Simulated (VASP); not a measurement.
# Zr in VASP: a series of runs

Runs on Zr. Level: LDA. Tasks: electric field gradients.

All numbers are computed with VASP 6.6.1; they aren't measurements. Logs are shortened: lines on timing, memory, paths and dates and some standing lists are left out, and cuts for length are marked.

## 1. The cell of the first run

The structure is tetragonal, space group I4/mmm (No. 139). The conventional cell has a = 3.656 Å, b = 3.656 Å, c = 3.620 Å, α = 90.00°, β = 90.00°, γ = 90.00°. Within 4.2 Å of Zr (site symmetry 4/mmm) lie 14 Zr at 3.16 to 3.66 Å.

This isn't the form of Zr at room conditions, which is hcp.

## 2. Electric field gradients, LDA (equal xx and yy strain of +1 %)

INCAR reads:

```
SYSTEM = Zr
PREC     = Accurate       ! precision mode
ENCUT    = 520            ! plane-wave cutoff, eV
EDIFF    = 1E-8           ! SCF threshold, eV
ISMEAR   = -1             ! smearing method
SIGMA    = 0.03           ! smearing width, eV
LREAL    = .False.        ! projectors in reciprocal space
LASPH    = .True.         ! aspherical terms in the spheres
NELM     = 100            ! most SCF steps
ALGO     = Normal         ! electronic algorithm
ISIF     = 2              ! what is computed and relaxed
LWAVE    = .False.        ! write WAVECAR
LCHARG   = .False.        ! write CHGCAR
LEFG     = .True.       
NBANDS   = 12             ! bands
```

KPOINTS reads:

```
regular mesh
0
Gamma
  16 16 16
  0 0 0
```

POSCAR reads:

```
Zr
1.0
   -1.8281000000      1.8281000000      1.8100000000
    1.8281000000     -1.8281000000      1.8100000000
    1.8281000000      1.8281000000     -1.8100000000
Zr
1
Direct
    0.0000000000      0.0000000000      0.0000000000
```

Potentials or basis: VASP PAW LDA potentials, release 64 (Zr_sv).

Started as:

```console
$ cat potpaw_LDA.64/Zr_sv/POTCAR > POTCAR
$ mpirun -np 1 vasp_std > vasp.out
```

OUTCAR:

```text
SYSTEM = Zr
   PREC = Accurate
   ENCUT = 520
   EDIFF = 1E-8
   ISMEAR = -1
   LREAL = .False.
   LASPH = .True.
   NELM = 100
   ISIF = 2

 ion  position               nearest neighbor table
   1  0.000  0.000  0.000-

  LATTYP: Found a body centered tetragonal cell.
 ALAT       =     3.6562000000
 C/A-ratio  =     0.9900990099

  Lattice vectors:

 A1 = (  -1.8281000000,   1.8281000000,   1.8100000000)
 A2 = (   1.8281000000,  -1.8281000000,   1.8100000000)
 A3 = (   1.8281000000,   1.8281000000,  -1.8100000000)

Analysis of symmetry for initial positions (statically):
=====================================================================
 Subroutine PRICEL returns:
 Original cell was already a primitive cell.

 Routine SETGRP: Setting up the symmetry group for a
 body centered tetragonal supercell.

 Subroutine GETGRP returns: Found 16 space group operations
 (whereof 16 operations were pure point group operations)
 out of a pool of 16 trial point group operations.

The static configuration has the point symmetry D_4h.

Analysis of symmetry for dynamics (positions and initial velocities):
=====================================================================
 Subroutine PRICEL returns:
 Original cell was already a primitive cell.

 Routine SETGRP: Setting up the symmetry group for a
 body centered tetragonal supercell.

 Subroutine GETGRP returns: Found 16 space group operations
 (whereof 16 operations were pure point group operations)
 out of a pool of 16 trial point group operations.

The dynamic configuration has the point symmetry D_4h.

 Subroutine INISYM returns: Found 16 space group operations
 (whereof 16 operations are pure point group operations),
 and found     1 'primitive' translations

----------------------------------------------------------------------------------------

                                     Primitive cell

  volume of cell :      24.1957

  direct lattice vectors                    reciprocal lattice vectors
    -1.828100000  1.828100000  1.810000000     0.000000000  0.273508014  0.276243094
     1.828100000 -1.828100000  1.810000000     0.273508014  0.000000000  0.276243094
     1.828100000  1.828100000 -1.810000000     0.273508014  0.273508014  0.000000000

  length of vectors
     3.155946644  3.155946644  3.155946644     0.388737547  0.388737547  0.386798743

  position of ions in fractional coordinates (direct lattice)
     0.000000000  0.000000000  0.000000000

  ion indices of the primitive-cell ions
   primitive index   ion index
                 1           1

----------------------------------------------------------------------------------------

 KPOINTS: regular mesh

Automatic generation of k-mesh.
 Grid dimensions read from file:
 generate k-points for:   16   16   16

 Generating k-lattice:

  Cartesian coordinates                     Fractional coordinates (reciprocal lattice)
     0.000000000  0.017094251  0.017265193     0.062500000  0.000000000 -0.000000000
     0.017094251  0.000000000  0.017265193     0.000000000  0.062500000 -0.000000000
     0.017094251  0.017094251  0.000000000     0.000000000  0.000000000  0.062500000

  Length of vectors
     0.024296097  0.024296097  0.024174921

  Shift w.r.t. Gamma in fractional coordinates (k-lattice)
     0.000000000  0.000000000  0.000000000

 Subroutine IBZKPT returns following result:
 ===========================================

 Found    349 irreducible k-points:

 Following reciprocal coordinates:
            Coordinates               Weight
  0.000000  0.000000  0.000000      1.000000
  0.062500  0.000000 -0.000000      8.000000
  0.125000  0.000000 -0.000000      8.000000
  0.187500  0.000000 -0.000000      8.000000
  0.250000  0.000000 -0.000000      8.000000
  0.312500  0.000000 -0.000000      8.000000
[... 16 lines left out ...]
 -0.125000  0.062500  0.000000     16.000000
 -0.062500  0.062500  0.000000      4.000000
 [... further k-points ...]
   k-points           NKPTS =    349   k-points in BZ     NKDIM =    349   number of bands    NBANDS=     12
   number of dos      NEDOS =    301   number of ions     NIONS =      1
   total plane-waves  NPLWV =  13824
   dimension x,y,z NGX =    24 NGY =   24 NGZ =   24
   dimension x,y,z NGXF=    48 NGYF=   48 NGZF=   48
   ions per type =               1
   NGX,Y,Z   is equivalent  to a cutoff of  12.64, 12.64, 12.64 a.u.
   NGXF,Y,Z  is equivalent  to a cutoff of  25.28, 25.28, 25.28 a.u.
 SYSTEM =  Zr
   PREC   = accura    normal or accurate (medium, high low for compatibility)
   ISTART =      0    job   : 0-new  1-cont  2-samecut
   ICHARG =      2    charge: 1-file 2-atom 10-const
   ISPIN  =      1    spin polarized calculation?
   LNONCOLLINEAR =      F non collinear calculations
   LSORBIT =      F    spin-orbit coupling
   LASPH  =      T    aspherical Exc in radial PAW
   ENCUT  =  520.0 eV  38.22 Ry    6.18 a.u.   5.87  5.87  5.87*2*pi/ulx,y,z
   NELM   =    100;   NELMIN=  2; NELMDL= -5     # of ELM steps
   EDIFF  = 0.1E-07   stopping-criterion for ELM
   LREAL  =      F    real-space projection
   EDIFFG = 0.1E-06   stopping-criterion for IOM
   NSW    =      0    number of steps for IOM
   IBRION =     -1    ionic relax: 0-MD 1-quasi-New 2-CG
   NFREE  =      0    steps in history (QN), initial steepest desc. (CG)
   ISIF   =      2    stress and relaxation
   ISYM   =      2    0-nonsym 1-usesym 2-fastsym
   POTIM  = 0.5000    time-step for ionic-motion
   TEBEG  =    0.0;   TEEND  =   0.0 temperature during run
   PSTRESS=    0.0 pullay stress
   NELECT =      12.0000    total number of electrons
   NUPDOWN=      -1.0000    fix difference up-down
   EMIN   =  10.00;   EMAX   =-10.00  energy-range for DOS
   EFERMI =   0.00;   METHOD = LEGACY
   ISMEAR =    -1;   SIGMA  =   0.03  broadening in eV -4-tet -1-fermi 0-gaus
   EFERMI_NEDOS =   21; number of points for ismear=-14 and -15
   IALGO  =     38    algorithm
   IMIX   =      4    mixing-type and parameters
     AMIX     =   0.40;   BMIX     =  1.00
     AMIX_MAG =   1.60;   BMIX_MAG =  1.00
  volume/ion in A,a.u.               =      24.20       163.28
  Fermi-wavevector in a.u.,A,eV,Ry     =   1.295853  2.448807 22.847381  1.679235
  Thomas-Fermi vector in A             =   2.427346
   LORBIT       =      0    0 simple, 1 ext, 2 COOP (PROOUT), +10 PAW based schemes
   GGA     = CA    functional components
   LHFCALC =     F    Hartree Fock is set to
   AEXX    =    0.0000 exact exchange contribution
   IVDW    =     0    specifies the selected vdW correction
   LEPSILON=     F    determine dielectric tensor
   LRPA    =     F    only Hartree local field effects (RPA)
 non-spin polarized calculation
  energy-cutoff  :      520.00
  volume of cell :       24.20
 maximum number of plane-waves:       682
   NGX = 11   NGY = 11   NGZ = 11

 number of electron      12.0000000 magnetization

 Free energy of the ion-electron system (eV)
  ---------------------------------------------------
  ext. energy  EPLUGINS =         0.00000000
  ---------------------------------------------------
  free energy    TOTEN  =        -9.13733985 eV

  energy without entropy =       -9.13090262  energy(sigma->0) =       -9.13412123

 E-fermi :   8.0969     XC(G=0): -11.1158

 val. band max:        8.0958870241   @ k =   0.1875   0.1875  -0.0000
 cond. band min:       8.0972440663   @ k =   0.3750   0.2500   0.0625
 fundamental gap:      0.0013570422
 Fermi energy:         8.0968668304

 k-point     1 :       0.0000    0.0000    0.0000
  band No.  band energies     occupation
      1     -40.2048      2.00000
      2     -17.9047      2.00000
      3     -17.9042      2.00000
      4     -17.9042      2.00000
      5       2.8135      2.00000
      6       9.0895      0.00000
      7       9.1815      0.00000
      8       9.1815      0.00000
      9      11.4705      0.00000
     10      11.5957      0.00000
     11      20.3495      0.00000
     12      20.3495      0.00000

 k-point     2 :       0.0625    0.0000   -0.0000
  band No.  band energies     occupation
      1     -40.1998      2.00000
      2     -17.9397      2.00000
      3     -17.9152      2.00000
      4     -17.9047      2.00000
      5       2.9423      2.00000
      6       9.0420      0.00000
      7       9.1542      0.00000
      8       9.2677      0.00000
      9      11.4074      0.00000
     10      11.5305      0.00000
     11      20.5110      0.00000
     12      20.5813      0.00000
[... 316 lines left out ...]
 k-point    24 :      -0.0625    0.0625    0.0000
  band No.  band energies     occupation
      1     -40.1999      2.00000
      2     -17.9395      2.00000
      3     -17.9154      2.00000
      4     -17.9042      2.00000
      5       2.9409      2.00000
      6       9.0666      0.00000
      7       9.1000      0.00000
      8       9.3039      0.00000
      9      11.3422      0.00000
     10      11.5923      0.00000
     11      20.4595      0.00000
     12      20.6518      0.00000

 [... further k-points ...]

------------------------ aborting loop because EDIFF is reached ----------------------------------------

  FORCE on cell =-STRESS in cart. coord.  units (eV):
  Direction    XX          YY          ZZ          XY          YZ          ZX
  --------------------------------------------------------------------------------------
  -------------------------------------------------------------------------------------
  Total       -1.6111002     -1.6111002     -1.6507006      0.0000000      0.0000000      0.0000000
  in kB     -106.6828653   -106.6828653   -109.3050974      0.0000000      0.0000000      0.0000000
  external PRESSURE =    -107.5569427 kB  Pullay stress =       0.0000000 kB

 VOLUME and BASIS-vectors are now :
 -----------------------------------------------------------------------------
  energy-cutoff  :      520.00
  volume of cell :       24.20
      direct lattice vectors                 reciprocal lattice vectors
    -1.828100000  1.828100000  1.810000000     0.000000000  0.273508014  0.276243094
     1.828100000 -1.828100000  1.810000000     0.273508014  0.000000000  0.276243094
     1.828100000  1.828100000 -1.810000000     0.273508014  0.273508014  0.000000000

 POSITION                                       TOTAL-FORCE (eV/Angst)
 -----------------------------------------------------------------------------------
      0.00000      0.00000      0.00000         0.000000      0.000000     -0.000000
 -----------------------------------------------------------------------------------
    total drift:                               -0.000000      0.000000     -0.000000

  FREE ENERGIE OF THE ION-ELECTRON SYSTEM (eV)
  ---------------------------------------------------
  free  energy   TOTEN  =        -9.1373398456 eV

  energy  without entropy=       -9.1309026187  energy(sigma->0) =       -9.13412123

 Electric field gradients (V/A^2)
---------------------------------------------------------------------
 ion       V_xx      V_yy      V_zz      V_xy      V_xz      V_yz
---------------------------------------------------------------------
   1      -0.425    -0.425     0.850    -0.000    -0.000    -0.000
---------------------------------------------------------------------

 Electric field gradients after diagonalization (V/A^2)
 (convention: |V_zz| > |V_xx| > |V_yy|)
----------------------------------------------------------------------
 ion       V_xx      V_yy      V_zz     asymmetry (V_yy - V_xx)/ V_zz
----------------------------------------------------------------------
   1      -0.425    -0.425     0.850       0.000
----------------------------------------------------------------------

           NMR quadrupolar parameters

 Cq : quadrupolar parameter    Cq=e*Q*V_zz/h
 eta: asymmetry parameters     (V_yy - V_xx)/ V_zz
 Q  : nuclear electric quadrupole moment in mb (millibarn)
----------------------------------------------------------------------
 ion       Cq(MHz)       eta       Q (mb)
----------------------------------------------------------------------
   1       0.002       0.000       1.000
----------------------------------------------------------------------
```

It took 23 s on 1 thread of Intel Xeon 6975P-C (Granite Rapids), shared host; peak memory 0.2 GiB.

What came out:

| Item | Value |
| --- | --- |
| Free energy | -9.1373 eV |
| Pressure | -10.8 GPa |
| Band gap on the k mesh | zero (bands 6 and 7 overlap by 1.73 eV) |
| Largest electric field gradient by atom | Zr +0.8 V/Å² |

Electric field gradients, principal values (V/Å²):
| atom | least | middle | greatest (by size) |
| --- | --- | --- | --- |
| 1 Zr | -0.425 | -0.425 | 0.850 |

Caveat: the cell differs from its parent crystal (equal xx and yy strain of +1 %); the cell stands under tension; without QUAD_EFG the Cq values of the log hold for a quadrupole moment of 1 mb, not for the nuclei.

(Continued in part 2 of 4.)
